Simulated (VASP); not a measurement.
# InP (F-43m) in VASP: further runs

The runs below take InP through single point, with r2SCAN.

Everything below comes from runs of VASP 6.6.1. Logs are shortened: lines on timing, memory, paths and dates and some standing lists are left out, and cuts for length are marked.

## 1. The cell of the first run

The structure is cubic, space group F-43m (No. 216). The conventional cell has a = 5.048 Å, b = 5.048 Å, c = 5.048 Å, α = 90.00°, β = 90.00°, γ = 90.00°. In (site symmetry -43m) has 4 P at 2.19 Å within 2.9 Å. Within 2.9 Å of P (site symmetry -43m) lie 4 In at 2.19 Å.

## 2. Single point, r2SCAN

The input, POSCAR:

```
InP
1.0
    0.0000000000      2.5241802721      2.5241802721
    2.5241802721      0.0000000000      2.5241802721
    2.5241802721      2.5241802721      0.0000000000
In P
1 1
Direct
    0.0000000000      0.0000000000      0.0000000000
    0.2500000000      0.2500000000      0.2500000000
```

The input, INCAR.step1:

```
SYSTEM = InP
PREC = Accurate
ENCUT = 550
ISMEAR = 0
SIGMA = 0.02
LREAL = .False.
LASPH = .True.
NELM = 120
NBANDS = 16
GGA = PE
ALGO = Normal
EDIFF = 1E-5
LWAVE = .True.
LCHARG = .False.
GGA_COMPAT = .False.
```

The input, INCAR.step2:

```
SYSTEM = InP
PREC = Accurate
ENCUT = 550
EDIFF = 1E-6
ISMEAR = 0
SIGMA = 0.02
LREAL = .False.
LASPH = .True.
NELM = 120
ALGO = Normal
ISIF = 2
LWAVE = .False.
LCHARG = .False.
METAGGA = R2SCAN
LMIXTAU = .True.
NBANDS = 16
ISTART = 1
GGA_COMPAT = .False.
```

The input, KPOINTS:

```
regular mesh
0
Gamma
  10 10 10
  0 0 0
```

Potentials or basis: VASP PAW PBE potentials, release 64 (In_d, P).

Command:

```bash
$ cat potpaw_PBE.64/In_d/POTCAR potpaw_PBE.64/P/POTCAR > POTCAR
$ cp INCAR.step1 INCAR
$ mpirun -np 1 vasp_std > vasp.out
$ cp INCAR.step2 INCAR
$ mpirun -np 1 vasp_std > vasp.out
```

OUTCAR:

```text
SYSTEM = InP
   PREC = Accurate
   ENCUT = 550
   EDIFF = 1E-6
   ISMEAR = 0
   LREAL = .False.
   LASPH = .True.
   NELM = 120
   ISIF = 2
   METAGGA = R2SCAN
   ISTART = 1

 ion  position               nearest neighbor table
   1  0.000  0.000  0.000-   2 2.19   2 2.19   2 2.19   2 2.19
   2  0.250  0.250  0.250-   1 2.19   1 2.19   1 2.19   1 2.19

  LATTYP: Found a face centered cubic cell.
 ALAT       =     5.0483605442

  Lattice vectors:

 A1 = (   0.0000000000,   2.5241802721,   2.5241802721)
 A2 = (   2.5241802721,   0.0000000000,   2.5241802721)
 A3 = (   2.5241802721,   2.5241802721,   0.0000000000)

Analysis of symmetry for initial positions (statically):
=====================================================================
 Subroutine PRICEL returns:
 Original cell was already a primitive cell.

 Routine SETGRP: Setting up the symmetry group for a
 face centered cubic supercell.

 Subroutine GETGRP returns: Found 24 space group operations
 (whereof 24 operations were pure point group operations)
 out of a pool of 48 trial point group operations.

The static configuration has the point symmetry T_d .

Analysis of symmetry for dynamics (positions and initial velocities):
=====================================================================
 Subroutine PRICEL returns:
 Original cell was already a primitive cell.

 Routine SETGRP: Setting up the symmetry group for a
 face centered cubic supercell.

 Subroutine GETGRP returns: Found 24 space group operations
 (whereof 24 operations were pure point group operations)
 out of a pool of 48 trial point group operations.

The dynamic configuration has the point symmetry T_d .

 Subroutine INISYM returns: Found 24 space group operations
 (whereof 24 operations are pure point group operations),
 and found     1 'primitive' translations

----------------------------------------------------------------------------------------

                                     Primitive cell

  volume of cell :      32.1656

  direct lattice vectors                    reciprocal lattice vectors
     0.000000000  2.524180272  2.524180272    -0.198084109  0.198084109  0.198084109
     2.524180272  0.000000000  2.524180272     0.198084109 -0.198084109  0.198084109
     2.524180272  2.524180272  0.000000000     0.198084109  0.198084109 -0.198084109

  length of vectors
     3.569729975  3.569729975  3.569729975     0.343091741  0.343091741  0.343091741

  position of ions in fractional coordinates (direct lattice)
     0.000000000  0.000000000  0.000000000
     0.250000000  0.250000000  0.250000000

  ion indices of the primitive-cell ions
   primitive index   ion index
                 1           1
                 2           2

----------------------------------------------------------------------------------------

 KPOINTS: regular mesh

Automatic generation of k-mesh.
 Grid dimensions read from file:
 generate k-points for:   10   10   10

 Generating k-lattice:

  Cartesian coordinates                     Fractional coordinates (reciprocal lattice)
    -0.019808411  0.019808411  0.019808411     0.100000000  0.000000000  0.000000000
     0.019808411 -0.019808411  0.019808411     0.000000000  0.100000000  0.000000000
     0.019808411  0.019808411 -0.019808411     0.000000000  0.000000000  0.100000000

  Length of vectors
     0.034309174  0.034309174  0.034309174

  Shift w.r.t. Gamma in fractional coordinates (k-lattice)
     0.000000000  0.000000000  0.000000000

 Subroutine IBZKPT returns following result:
 ===========================================

 Found     47 irreducible k-points:

 Following reciprocal coordinates:
            Coordinates               Weight
  0.000000  0.000000  0.000000      1.000000
  0.100000  0.000000  0.000000      8.000000
  0.200000  0.000000  0.000000      8.000000
  0.300000  0.000000  0.000000      8.000000
  0.400000  0.000000  0.000000      8.000000
  0.500000  0.000000  0.000000      4.000000
[... 16 lines left out ...]
  0.300000  0.300000  0.000000      6.000000
  0.400000  0.300000  0.000000     24.000000
 [... further k-points ...]
   k-points           NKPTS =     47   k-points in BZ     NKDIM =     47   number of bands    NBANDS=     16
   number of dos      NEDOS =    301   number of ions     NIONS =      2
   total plane-waves  NPLWV =  21952
   dimension x,y,z NGX =    28 NGY =   28 NGZ =   28
   dimension x,y,z NGXF=    56 NGYF=   56 NGZF=   56
   ions per type =               1   1
   NGX,Y,Z   is equivalent  to a cutoff of  13.04, 13.04, 13.04 a.u.
   NGXF,Y,Z  is equivalent  to a cutoff of  26.08, 26.08, 26.08 a.u.
 SYSTEM =  InP
   PREC   = accura    normal or accurate (medium, high low for compatibility)
   ISTART =      1    job   : 0-new  1-cont  2-samecut
   ICHARG =      0    charge: 1-file 2-atom 10-const
   ISPIN  =      1    spin polarized calculation?
   LNONCOLLINEAR =      F non collinear calculations
   LSORBIT =      F    spin-orbit coupling
   LASPH  =      T    aspherical Exc in radial PAW
   ENCUT  =  550.0 eV  40.42 Ry    6.36 a.u.   6.83  6.83  6.83*2*pi/ulx,y,z
   NELM   =    120;   NELMIN=  2; NELMDL=  0     # of ELM steps
   EDIFF  = 0.1E-05   stopping-criterion for ELM
   LREAL  =      F    real-space projection
   EDIFFG = 0.1E-04   stopping-criterion for IOM
   NSW    =      0    number of steps for IOM
   IBRION =     -1    ionic relax: 0-MD 1-quasi-New 2-CG
   NFREE  =      0    steps in history (QN), initial steepest desc. (CG)
   ISIF   =      2    stress and relaxation
   ISYM   =      2    0-nonsym 1-usesym 2-fastsym
   POTIM  = 0.5000    time-step for ionic-motion
   TEBEG  =    0.0;   TEEND  =   0.0 temperature during run
   PSTRESS=    0.0 pullay stress
   NELECT =      18.0000    total number of electrons
   NUPDOWN=      -1.0000    fix difference up-down
   EMIN   =  10.00;   EMAX   =-10.00  energy-range for DOS
   EFERMI =   0.00;   METHOD = LEGACY
   ISMEAR =     0;   SIGMA  =   0.02  broadening in eV -4-tet -1-fermi 0-gaus
   EFERMI_NEDOS =   21; number of points for ismear=-14 and -15
   IALGO  =     38    algorithm
   IMIX   =      4    mixing-type and parameters
     AMIX     =   0.40;   BMIX     =  1.00
     AMIX_MAG =   1.60;   BMIX_MAG =  1.00
  volume/ion in A,a.u.               =      16.08       108.53
  Fermi-wavevector in a.u.,A,eV,Ry     =   1.349073  2.549377 24.762558  1.819997
  Thomas-Fermi vector in A             =   2.476689
   LORBIT       =      0    0 simple, 1 ext, 2 COOP (PROOUT), +10 PAW based schemes
   METAGGA = R2SCAN    functional components
   LHFCALC =     F    Hartree Fock is set to
   AEXX    =    0.0000 exact exchange contribution
   IVDW    =     0    specifies the selected vdW correction
   LEPSILON=     F    determine dielectric tensor
   LRPA    =     F    only Hartree local field effects (RPA)
 non-spin polarized calculation
 Gauss-broadening in eV      SIGMA  =   0.02
  energy-cutoff  :      550.00
  volume of cell :       32.17
 maximum number of plane-waves:       960
   NGX = 13   NGY = 13   NGZ = 13

 number of electron      17.9999992 magnetization

 Free energy of the ion-electron system (eV)
  ---------------------------------------------------
  ext. energy  EPLUGINS =         0.00000000
  ---------------------------------------------------
  free energy    TOTEN  =       -28.73736024 eV

  energy without entropy =      -28.73736024  energy(sigma->0) =      -28.73736024

 E-fermi :  11.6850     XC(G=0): -12.2006

 val. band max:       11.5686882972   @ k =   0.0000   0.0000   0.0000
 cond. band min:      12.4717774033   @ k =   0.5000   0.5000   0.0000
 fundamental gap:      0.9030891061
 Fermi energy:        11.6849619323

 k-point     1 :       0.0000    0.0000    0.0000
  band No.  band energies     occupation
      1      -5.2431      2.00000
      2      -5.2431      2.00000
      3      -5.2431      2.00000
      4      -4.8120      2.00000
      5      -4.6481      2.00000
      6      -4.6481      2.00000
[... 8 lines left out ...]
     15      21.9216      0.00000
     16      23.1038      0.00000

 k-point     2 :       0.1000    0.0000    0.0000
  band No.  band energies     occupation
      1      -5.3841      2.00000
      2      -5.2230      2.00000
      3      -5.2230      2.00000
      4      -4.6490      2.00000
      5      -4.6490      2.00000
      6      -4.4986      2.00000
[... 8 lines left out ...]
     15      21.1572      0.00000
     16      23.1686      0.00000

 k-point     3 :       0.2000    0.0000    0.0000
  band No.  band energies     occupation
      1      -5.5577      2.00000
      2      -5.1747      2.00000
      3      -5.1747      2.00000
      4      -4.6459      2.00000
      5      -4.6459      2.00000
      6      -3.8060      2.00000
[... 8 lines left out ...]
     15      20.5609      0.00000
     16      22.5572      0.00000

 k-point     4 :       0.3000    0.0000    0.0000
  band No.  band energies     occupation
      1      -5.6908      2.00000
      2      -5.1266      2.00000
      3      -5.1266      2.00000
      4      -4.6279      2.00000
      5      -4.6279      2.00000
      6      -2.8143      2.00000
[... 8 lines left out ...]
     15      21.1186      0.00000
     16      22.5070      0.00000
[... 324 lines left out ...]
 k-point    22 :      -0.2000    0.2000    0.0000
  band No.  band energies     occupation
      1      -5.6969      2.00000
      2      -5.0936      2.00000
      3      -5.0866      2.00000
      4      -4.6791      2.00000
      5      -4.6299      2.00000
      6      -2.5039      2.00000
[... 8 lines left out ...]
     15      23.7556      0.00000
     16      25.2661      0.00000

 k-point    23 :       0.3000    0.3000    0.0000
  band No.  band energies     occupation
      1      -5.7790      2.00000
      2      -4.9632      2.00000
      3      -4.9632      2.00000
      4      -4.8528      2.00000
      5      -4.5439      2.00000
      6      -2.3186      2.00000
[... 8 lines left out ...]
     15      22.2168      0.00000
     16      27.5150      0.00000

 k-point    24 :       0.4000    0.3000    0.0000
  band No.  band energies     occupation
      1      -5.8257      2.00000
      2      -4.9387      2.00000
      3      -4.9086      2.00000
      4      -4.8604      2.00000
      5      -4.5274      2.00000
      6      -1.4549      2.00000
[... 8 lines left out ...]
     15      23.3802      0.00000
     16      27.3688      0.00000

 [... further k-points ...]

------------------------ aborting loop because EDIFF is reached ----------------------------------------

  FORCE on cell =-STRESS in cart. coord.  units (eV):
  Direction    XX          YY          ZZ          XY          YZ          ZX
  --------------------------------------------------------------------------------------
  -------------------------------------------------------------------------------------
  Total       17.9387682     17.9387682     17.9387682      0.0000000      0.0000000      0.0000000
  in kB      893.5360936    893.5360936    893.5360936      0.0000000      0.0000000      0.0000000
  external PRESSURE =     893.5360936 kB  Pullay stress =       0.0000000 kB

 VOLUME and BASIS-vectors are now :
 -----------------------------------------------------------------------------
  energy-cutoff  :      550.00
  volume of cell :       32.17
      direct lattice vectors                 reciprocal lattice vectors
     0.000000000  2.524180272  2.524180272    -0.198084109  0.198084109  0.198084109
     2.524180272  0.000000000  2.524180272     0.198084109 -0.198084109  0.198084109
     2.524180272  2.524180272  0.000000000     0.198084109  0.198084109 -0.198084109

 POSITION                                       TOTAL-FORCE (eV/Angst)
 -----------------------------------------------------------------------------------
      0.00000      0.00000      0.00000         0.000000      0.000000      0.000000
      1.26209      1.26209      1.26209        -0.000000     -0.000000     -0.000000
 -----------------------------------------------------------------------------------
    total drift:                               -0.000000     -0.000000     -0.000000

  FREE ENERGIE OF THE ION-ELECTRON SYSTEM (eV)
  ---------------------------------------------------
  free  energy   TOTEN  =       -28.7373602365 eV

  energy  without entropy=      -28.7373602365  energy(sigma->0) =      -28.73736024
```

It took 1.8 min on 1 thread of Intel Xeon (Emerald Rapids), shared host; peak memory 0.18 GiB.

What came out:

```
Free energy            : -28.7374 eV
Pressure               : 89.4 GPa
Band gap on the k mesh : 0.90 eV (least direct gap 3.30 eV)
```

Caveat: the cell stands under pressure; the PAW data sets were made with another functional, which shifts forces and pressure a little; spin-orbit coupling is left out, which moves the levels of the heavy elements. A k mesh can miss the band edges.

(Continued in part 2 of 2.)
